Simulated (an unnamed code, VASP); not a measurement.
**Two plane-wave programs on MoS2**

The input INCAR:

```
PREC = Accurate ; ENCUT = 520
EDIFF = 1E-6 ; ISMEAR = 0
SIGMA = 0.05 ; LREAL = False
LASPH = True ; NELM = 80
ALGO = Normal ; ISIF = 2
LWAVE = False ; LCHARG = False
GGA = PE ; IVDW = 12
NBANDS = 20
```

KPOINTS

```
regular mesh
0
Gamma
  12 12 12
```

POSCAR

```
MoS2
1.0
    1.6237686103      0.9374832442      5.8166389361
   -1.6237686103      0.9374832442      5.8166389361
    0.0000000000     -1.8749664885      5.8166389361
Mo S
1 2
Direct
    0.0000172715      0.0000172715      0.0000172715
    0.7535591261      0.7535591261      0.7535591261
    0.5797236024      0.5797236024      0.5797236024
```

Input for the unnamed code:

```yaml
crystal:
  lattice:
    - [1.6237686103, 0.9374832442, 5.8166389361]
    - [-1.6237686103, 0.9374832442, 5.8166389361]
    - [0.0, -1.8749664885, 5.8166389361]
  atoms:
    - { symbol: Mo, position: [1.72715e-05, 1.72715e-05, 1.72715e-05] }
    - { symbol: S, position: [0.7535591261, 0.7535591261, 0.7535591261] }
    - { symbol: S, position: [0.5797236024, 0.5797236024, 0.5797236024] }
basis:
  ecutwfc: 420
kpoints:
  mp_grid: { grid: [12, 12, 12] }
hamiltonian:
  xc: pbe
  dispersion: d3bj
scf:
  occupations: { method: gaussian, width: 0.05 }
output:
  forces: true
  stress: true
  eigenvalues: true
  write_density: true
  write_potential: true
  elf: true
  volumetric_format: npy
```

Change from the starting cell: strain +0.030 along x and y, -0.030 along z, atoms carried along.

Alike in both runs: task single point; functional PBE; dispersion D3(BJ); k mesh 12 × 12 × 12; occupations gaussian, width 0.05 eV; no spin polarisation.

|  | VASP | unnamed code |
| --- | --- | --- |
| version | VASP 6.6.1 | unnamed code |
| potentials or method | VASP PAW PBE potentials, release 64 (Mo_sv, S) | scalar-relativistic, plane waves, PAW |
| plane-wave cutoff (eV) | 520 | 420 |
| valence electrons in the cell | 26 | 26 |

```csv
,VASP,unnamed code,unnamed code less VASP
gap on the k mesh at the Fermi level (eV),0.27,0.25,-0.020
least direct gap on the mesh (eV),1.42,1.42,-0.004
pressure (GPa),-3.6,-3.5,+0.12
"traceless stress, the component that is largest in VASP (GPa)",6.54,6.56,+0.024
rms of the force components (eV/Å),0.123,0.129,+0.0067
```

Atom by atom the forces differ by 0.007 eV/Å (rms over components).

Time and hardware:

- unnamed code: 22 s of wall time on 2 threads of an Intel Xeon at 2.5 GHz (Skylake/Cascade Lake), started by `dft run input.yaml --threads 2 --pin off --max-ram 5120MiB --backend cpu --events-out ev --progress --plain --runs-dir out`.

Each time is that of a single run on a shared host, so it is rough. A time includes anything else that the run computed. The unnamed code was a development build.
